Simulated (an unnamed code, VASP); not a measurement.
Two plane-wave programs on CoO

```
Co O
1.0
    -1.50800    1.50800    2.10725
     1.50800   -1.50800    2.10725
     1.50800    1.50800   -2.10725
Co O
1 1
Cartesian
  0.0000 0.0000 0.0000
  0.0000 0.0000 2.1072
```

Alike in both runs: task single point; functional PBE; k mesh 10 × 10 × 10; occupations fermi-dirac, width 0.05 eV; collinear spin; fixed moment 2 μB.

|  | VASP | unnamed code |
| --- | --- | --- |
| version | VASP 6.6.1 | unnamed code |
| potentials or method | VASP PAW PBE potentials, release 64 (Co, O) | unnamed-code PAW |
| plane-wave cutoff (eV) | 520 | 420 |
| valence electrons in the cell | 15 | 23 |

```csv
,VASP,unnamed code,unnamed code less VASP
pressure (GPa),-7.9,-7.5,+0.39
"traceless stress, the component that is largest in VASP (GPa)",0.64,0.58,-0.063
net moment per atom (μB),1.00,1.00,0.000
size of the moment on the site where the two differ most (μB),1.89,1.81,-0.082
```

Site moments also hang on the region over which each program counts them. With one functional, cell and mesh, what is left measures potentials, basis and numerics. VASP's potentials hold 15 valence electrons a cell and the unnamed code's 23, so a difference there can come from the potentials and not from the codes.

Run times:

|  | VASP | unnamed code |
| --- | --- | --- |
| wall time | not given | 5.1 s |
| run on | 1 core | 2 threads |
| processor | Intel Xeon Platinum 8488C (Sapphire Rapids) | Arm Neoverse V1 |
| launch command | `mpirun -np 1 vasp_std > vasp.out` | `dft run input.yaml --threads 2 --pin off --max-ram 5632MiB --backend cpu --events-out ev --progress --plain --runs-dir out` |

Each time is that of a single run on a host shared with other jobs, which can slow it. A run may also have computed things that aren't shown. The unnamed code was a development build. These times show the scale of the cost.
